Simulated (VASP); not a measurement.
# MnV (Pm-3m) in VASP: notebook

Runs on MnV. Level: LDA. Tasks: relaxation of cell and atoms, single point.

All numbers are computed with VASP 6.6.1; they aren't measurements. Logs are shortened: lines on timing, memory, paths and dates and some standing lists are left out, and cuts for length are marked.

**1. The cell of the first run**

The structure is cubic, space group Pm-3m (No. 221). The conventional cell has a = 2.810 Å, b = 2.810 Å, c = 2.810 Å, α = 90.00°, β = 90.00°, γ = 90.00°. Mn (site symmetry m-3m) has 8 V at 2.43 Å and 6 Mn at 2.81 Å within 3.2 Å. V (site symmetry m-3m) has 8 Mn at 2.43 Å and 6 V at 2.81 Å within 3.2 Å.

**2. Relaxation of cell and atoms, LDA**

Contents of INCAR:

```
PREC = Accurate
ENCUT = 500
EDIFF = 1E-7
ISMEAR = -1
SIGMA = 0.15
LREAL = False
LASPH = True
NELM = 120
ALGO = Normal
ISIF = 3
LWAVE = False
LCHARG = False
IBRION = 2
NSW = 80
EDIFFG = -0.001
GGA_COMPAT = False
NELMIN = 4
```

Contents of KPOINTS:

```
Automatic mesh
0
Gamma
  14 14 14
```

Contents of POSCAR:

```
MnV
1.0
    2.8103346141      0.0000000000      0.0000000000
    0.0000000000      2.8103346141      0.0000000000
    0.0000000000      0.0000000000      2.8103346141
Mn V
1 1
Direct
    0.0000000000      0.0000000000      0.0000000000
    0.5000000000      0.5000000000      0.5000000000
```

Potentials or basis: VASP PAW LDA potentials, release 64 (Mn_pv, V_sv).

Command:

```bash
$ cat potpaw_LDA.64/Mn_pv/POTCAR potpaw_LDA.64/V_sv/POTCAR > POTCAR
$ mpirun -np 1 vasp_std > vasp.out
```

OUTCAR:

```text
PREC = Accurate
   ENCUT = 500
   EDIFF = 1E-7
   ISMEAR = -1
   LREAL = False
   LASPH = True
   NELM = 120
   ISIF = 3
   IBRION = 2
   NSW = 80
   EDIFFG = -0.001
   NELMIN = 4

 ion  position               nearest neighbor table
   1  0.000  0.000  0.000-   2 2.43   2 2.43   2 2.43   2 2.43   2 2.43   2 2.43   2 2.43   2 2.43

   2  0.500  0.500  0.500-   1 2.43   1 2.43   1 2.43   1 2.43   1 2.43   1 2.43   1 2.43   1 2.43

  LATTYP: Found a simple cubic cell.
 ALAT       =     2.8103346141

  Lattice vectors:

 A1 = (   2.8103346141,   0.0000000000,   0.0000000000)
 A2 = (   0.0000000000,   2.8103346141,   0.0000000000)
 A3 = (   0.0000000000,   0.0000000000,   2.8103346141)

Analysis of symmetry for initial positions (statically):
=====================================================================
 Subroutine PRICEL returns:
 Original cell was already a primitive cell.

 Routine SETGRP: Setting up the symmetry group for a
 simple cubic supercell.

 Subroutine GETGRP returns: Found 48 space group operations
 (whereof 48 operations were pure point group operations)
 out of a pool of 48 trial point group operations.

The static configuration has the point symmetry O_h .

Analysis of symmetry for dynamics (positions and initial velocities):
=====================================================================
 Subroutine PRICEL returns:
 Original cell was already a primitive cell.

 Routine SETGRP: Setting up the symmetry group for a
 simple cubic supercell.

 Subroutine GETGRP returns: Found 48 space group operations
 (whereof 48 operations were pure point group operations)
 out of a pool of 48 trial point group operations.

The dynamic configuration has the point symmetry O_h .

 Subroutine INISYM returns: Found 48 space group operations
 (whereof 48 operations are pure point group operations),
 and found     1 'primitive' translations

----------------------------------------------------------------------------------------

                                     Primitive cell

  volume of cell :      22.1960

  direct lattice vectors                    reciprocal lattice vectors
     2.810334614  0.000000000  0.000000000     0.355829514  0.000000000  0.000000000
     0.000000000  2.810334614  0.000000000     0.000000000  0.355829514  0.000000000
     0.000000000  0.000000000  2.810334614     0.000000000  0.000000000  0.355829514

  length of vectors
     2.810334614  2.810334614  2.810334614     0.355829514  0.355829514  0.355829514

  position of ions in fractional coordinates (direct lattice)
     0.000000000  0.000000000  0.000000000
     0.500000000  0.500000000  0.500000000

  ion indices of the primitive-cell ions
   primitive index   ion index
                 1           1
                 2           2

----------------------------------------------------------------------------------------

 KPOINTS: Automatic mesh

Automatic generation of k-mesh.
 Grid dimensions read from file:
 generate k-points for:   14   14   14

 Generating k-lattice:

  Cartesian coordinates                     Fractional coordinates (reciprocal lattice)
     0.025416394  0.000000000  0.000000000     0.071428571  0.000000000  0.000000000
     0.000000000  0.025416394  0.000000000     0.000000000  0.071428571  0.000000000
     0.000000000  0.000000000  0.025416394     0.000000000  0.000000000  0.071428571

  Length of vectors
     0.025416394  0.025416394  0.025416394

  Shift w.r.t. Gamma in fractional coordinates (k-lattice)
     0.000000000  0.000000000  0.000000000

 Subroutine IBZKPT returns following result:
 ===========================================

 Found    120 irreducible k-points:

 Following reciprocal coordinates:
            Coordinates               Weight
  0.000000  0.000000  0.000000      1.000000
  0.071429  0.000000  0.000000      6.000000
  0.142857  0.000000  0.000000      6.000000
  0.214286  0.000000  0.000000      6.000000
  0.285714  0.000000  0.000000      6.000000
  0.357143  0.000000  0.000000      6.000000
[... 16 lines left out ...]
  0.285714  0.214286  0.000000     24.000000
  0.357143  0.214286  0.000000     24.000000
 [... further k-points ...]
   k-points           NKPTS =    120   k-points in BZ     NKDIM =    120   number of bands    NBANDS=     17
   number of dos      NEDOS =    301   number of ions     NIONS =      2
   total plane-waves  NPLWV =   8000
   dimension x,y,z NGX =    20 NGY =   20 NGZ =   20
   dimension x,y,z NGXF=    40 NGYF=   40 NGZF=   40
   ions per type =               1   1
   NGX,Y,Z   is equivalent  to a cutoff of  11.83, 11.83, 11.83 a.u.
   NGXF,Y,Z  is equivalent  to a cutoff of  23.66, 23.66, 23.66 a.u.
 SYSTEM =  unknown system
   PREC   = accura    normal or accurate (medium, high low for compatibility)
   ISTART =      0    job   : 0-new  1-cont  2-samecut
   ICHARG =      2    charge: 1-file 2-atom 10-const
   ISPIN  =      1    spin polarized calculation?
   LNONCOLLINEAR =      F non collinear calculations
   LSORBIT =      F    spin-orbit coupling
   LASPH  =      T    aspherical Exc in radial PAW
   ENCUT  =  500.0 eV  36.75 Ry    6.06 a.u.   5.12  5.12  5.12*2*pi/ulx,y,z
   NELM   =    120;   NELMIN=  4; NELMDL= -5     # of ELM steps
   EDIFF  = 0.1E-06   stopping-criterion for ELM
   LREAL  =      F    real-space projection
   EDIFFG = -.1E-02   stopping-criterion for IOM
   NSW    =     80    number of steps for IOM
   IBRION =      2    ionic relax: 0-MD 1-quasi-New 2-CG
   NFREE  =      1    steps in history (QN), initial steepest desc. (CG)
   ISIF   =      3    stress and relaxation
   ISYM   =      2    0-nonsym 1-usesym 2-fastsym
   POTIM  = 0.5000    time-step for ionic-motion
   TEBEG  =    0.0;   TEEND  =   0.0 temperature during run
   PSTRESS=    0.0 pullay stress
   NELECT =      26.0000    total number of electrons
   NUPDOWN=      -1.0000    fix difference up-down
   EMIN   =  10.00;   EMAX   =-10.00  energy-range for DOS
   EFERMI =   0.00;   METHOD = LEGACY
   ISMEAR =    -1;   SIGMA  =   0.15  broadening in eV -4-tet -1-fermi 0-gaus
   EFERMI_NEDOS =   21; number of points for ismear=-14 and -15
   IALGO  =     38    algorithm
   IMIX   =      4    mixing-type and parameters
     AMIX     =   0.40;   BMIX     =  1.00
     AMIX_MAG =   1.60;   BMIX_MAG =  1.00
  volume/ion in A,a.u.               =      11.10        74.89
  Fermi-wavevector in a.u.,A,eV,Ry     =   1.725737  3.261170 40.520433  2.978168
  Thomas-Fermi vector in A             =   2.801181
   LORBIT       =      0    0 simple, 1 ext, 2 COOP (PROOUT), +10 PAW based schemes
   GGA     = CA    functional components
   LHFCALC =     F    Hartree Fock is set to
   AEXX    =    0.0000 exact exchange contribution
   IVDW    =     0    specifies the selected vdW correction
   LEPSILON=     F    determine dielectric tensor
   LRPA    =     F    only Hartree local field effects (RPA)
 conjugate gradient relaxation of ions
 non-spin polarized calculation
  energy-cutoff  :      500.00
  volume of cell :       22.20
 maximum number of plane-waves:       587
   NGX = 11   NGY = 11   NGZ = 11

--------------------------------------- Ionic step        1  -------------------------------------------

 number of electron      26.0000011 magnetization

 Free energy of the ion-electron system (eV)
  ---------------------------------------------------
  ext. energy  EPLUGINS =         0.00000000
  ---------------------------------------------------
  free energy    TOTEN  =       -20.74524792 eV

  energy without entropy =      -20.66469316  energy(sigma->0) =      -20.70497054

------------------------ aborting loop because EDIFF is reached ----------------------------------------

  FORCE on cell =-STRESS in cart. coord.  units (eV):
  Direction    XX          YY          ZZ          XY          YZ          ZX
  --------------------------------------------------------------------------------------
  -------------------------------------------------------------------------------------
  Total        0.0978213      0.0978213      0.0978213      0.0000000      0.0000000      0.0000000
  in kB        7.0610600      7.0610600      7.0610600      0.0000000      0.0000000      0.0000000
  external PRESSURE =       7.0610600 kB  Pullay stress =       0.0000000 kB

 VOLUME and BASIS-vectors are now :
 -----------------------------------------------------------------------------
  energy-cutoff  :      500.00
  volume of cell :       22.20
      direct lattice vectors                 reciprocal lattice vectors
     2.810334614  0.000000000  0.000000000     0.355829514  0.000000000  0.000000000
     0.000000000  2.810334614  0.000000000     0.000000000  0.355829514  0.000000000
     0.000000000  0.000000000  2.810334614     0.000000000  0.000000000  0.355829514
[... 37 lines left out ...]
 POSITION                                       TOTAL-FORCE (eV/Angst)
 -----------------------------------------------------------------------------------
      0.00000      0.00000      0.00000        -0.000000      0.000000      0.000000
      1.40848      1.40848      1.40848         0.000000      0.000000      0.000000
 -----------------------------------------------------------------------------------
    total drift:                               -0.000000      0.000000      0.000000

  FREE ENERGIE OF THE ION-ELECTRON SYSTEM (eV)
  ---------------------------------------------------
  free  energy   TOTEN  =       -20.7449472775 eV

  energy  without entropy=      -20.6635523563  energy(sigma->0) =      -20.70424982

--------------------------------------- Ionic step        3  -------------------------------------------

 number of electron      26.0000012 magnetization

 Free energy of the ion-electron system (eV)
  ---------------------------------------------------
  ext. energy  EPLUGINS =         0.00000000
  ---------------------------------------------------
  free energy    TOTEN  =       -20.74536694 eV

  energy without entropy =      -20.66452214  energy(sigma->0) =      -20.70494454

 E-fermi :  11.3257     XC(G=0): -14.2530

 val. band max:       11.3071384527   @ k =   0.4286   0.1429   0.0000
 cond. band min:      11.3305323676   @ k =   0.5000   0.1429   0.0714
 fundamental gap:      0.0233939149
 Fermi energy:        11.3257357734

 k-point     1 :       0.0000    0.0000    0.0000
  band No.  band energies     occupation
      1     -52.1597      2.00000
      2     -36.1888      2.00000
      3     -36.1888      2.00000
      4     -36.1888      2.00000
      5     -26.2675      2.00000
      6     -26.2675      2.00000
[... 9 lines left out ...]
     16      14.2613      0.00000
     17      14.2613      0.00000
[... 441 lines left out ...]
 k-point    24 :       0.3571    0.2143    0.0000
  band No.  band energies     occupation
      1     -52.1183      2.00000
      2     -36.2813      2.00000
      3     -36.2260      2.00000
      4     -36.1679      2.00000
      5     -26.5272      2.00000
      6     -26.3738      2.00000
[... 9 lines left out ...]
     16      12.7982      0.00011
     17      13.0349      0.00002

 [... further k-points ...]

------------------------ aborting loop because EDIFF is reached ----------------------------------------

  FORCE on cell =-STRESS in cart. coord.  units (eV):
  Direction    XX          YY          ZZ          XY          YZ          ZX
  --------------------------------------------------------------------------------------
  -------------------------------------------------------------------------------------
  Total       -0.0011094     -0.0011094     -0.0011094     -0.0000000     -0.0000000      0.0000000
  in kB       -0.0798801     -0.0798801     -0.0798801     -0.0000000     -0.0000000      0.0000000
  external PRESSURE =      -0.0798801 kB  Pullay stress =       0.0000000 kB

 VOLUME and BASIS-vectors are now :
 -----------------------------------------------------------------------------
  energy-cutoff  :      500.00
  volume of cell :       22.25
      direct lattice vectors                 reciprocal lattice vectors
     2.812644894 -0.000000000  0.000000000     0.355537239 -0.000000000  0.000000000
     0.000000000  2.812644894  0.000000000     0.000000000  0.355537239  0.000000000
    -0.000000000  0.000000000  2.812644894    -0.000000000 -0.000000000  0.355537239

 POSITION                                       TOTAL-FORCE (eV/Angst)
 -----------------------------------------------------------------------------------
      0.00000      0.00000      0.00000        -0.000000      0.000000      0.000000
      1.40632      1.40632      1.40632         0.000000      0.000000      0.000000
 -----------------------------------------------------------------------------------
    total drift:                               -0.000000      0.000000      0.000000

  FREE ENERGIE OF THE ION-ELECTRON SYSTEM (eV)
  ---------------------------------------------------
  free  energy   TOTEN  =       -20.7453669373 eV

  energy  without entropy=      -20.6645221367  energy(sigma->0) =      -20.70494454

 reached required accuracy - stopping structural energy minimisation
```

Wall time 62 s (1 thread of Intel Xeon (Emerald Rapids), shared host); peak memory 0.16 GiB.

What came out:

| Quantity | Value |
| --- | --- |
| Free energy | -20.7454 eV |
| Relaxed volume | 11.13 Å³/atom |
| Relaxed cell | a = 2.813 Å, b = 2.813 Å, c = 2.813 Å, α = 90.00°, β = 90.00°, γ = 90.00° |
| Space group after relaxing (to 0.1 Å) | Pm-3m (No. 221) |
| Energy gained by relaxing | 0.1 meV/atom |
| Ionic steps | 3 |
| Pressure after relaxing | 0.0 GPa |
| Band gap on the k mesh | zero (bands 13 and 14 overlap by 1.42 eV) |

The path:
```
step  energy change (eV)  largest force (eV/Å)  pressure (GPa)  volume (Å³)
   1              0.0000                0.0000            0.71        22.20
   2              0.0003                0.0000           -1.31        22.35
   3             -0.0001                0.0000           -0.01        22.25
```

Final structure:
```
Mn V
1.0
     2.81264    0.00000    0.00000
     0.00000    2.81264    0.00000
     0.00000    0.00000    2.81264
Mn V
1 1
Direct
  0.00000 0.00000 0.00000
  0.50000 0.50000 0.50000
```

Caveat: the run has no spin polarisation.

**3. Single point, LDA**

Contents of INCAR:

```
PREC = Accurate ; ENCUT = 500
EDIFF = 1E-6 ; ISMEAR = 0
SIGMA = 0.1 ; LREAL = F
LASPH = T ; NELM = 120
ALGO = Normal ; ISIF = 2
LWAVE = F ; LCHARG = F
NBANDS = 20 ; GGA_COMPAT = F
```

KPOINTS is that of step 2.

POSCAR is that of step 2.

Potentials or basis: VASP PAW LDA potentials, release 64 (Mn_pv, V_sv).

Command:

```bash
$ cat potpaw_LDA.64/Mn_pv/POTCAR potpaw_LDA.64/V_sv/POTCAR > POTCAR
$ mpirun -np 1 vasp_std > vasp.out
```

Wall time 57 s (1 thread of Intel Xeon 8481C, shared host); peak memory 0.16 GiB.

The run converged. Its results:

```yaml
Free_energy: -20.7138 eV
Pressure: 0.4 GPa
Band_gap_on_the_k_mesh: zero (bands 13 and 14 overlap by 1.42 eV)
```

Levels at points of the mesh, in eV from the Fermi level:
```tsv
k point	band 11	band 12	band 13	band 14	band 15	band 16
(0.00, 0.00, 0.00)	-0.96	-0.96	-0.96	1.27	1.27	2.95
(0.50, 0.00, 0.00)	-1.56	-0.76	-0.76	0.15	0.16	0.16
(0.50, 0.50, 0.00)	-2.55	0.81	0.94	1.41	1.41	1.58
(0.50, 0.50, 0.50)	-2.32	-2.32	-2.32	0.87	0.87	2.65
```

Caveat: the run has no spin polarisation. Spin polarisation is off, so any magnetic state and its effect on volume and gap are missing.

The gap in the log of VASP goes by the Fermi energy; the results here count the filled bands.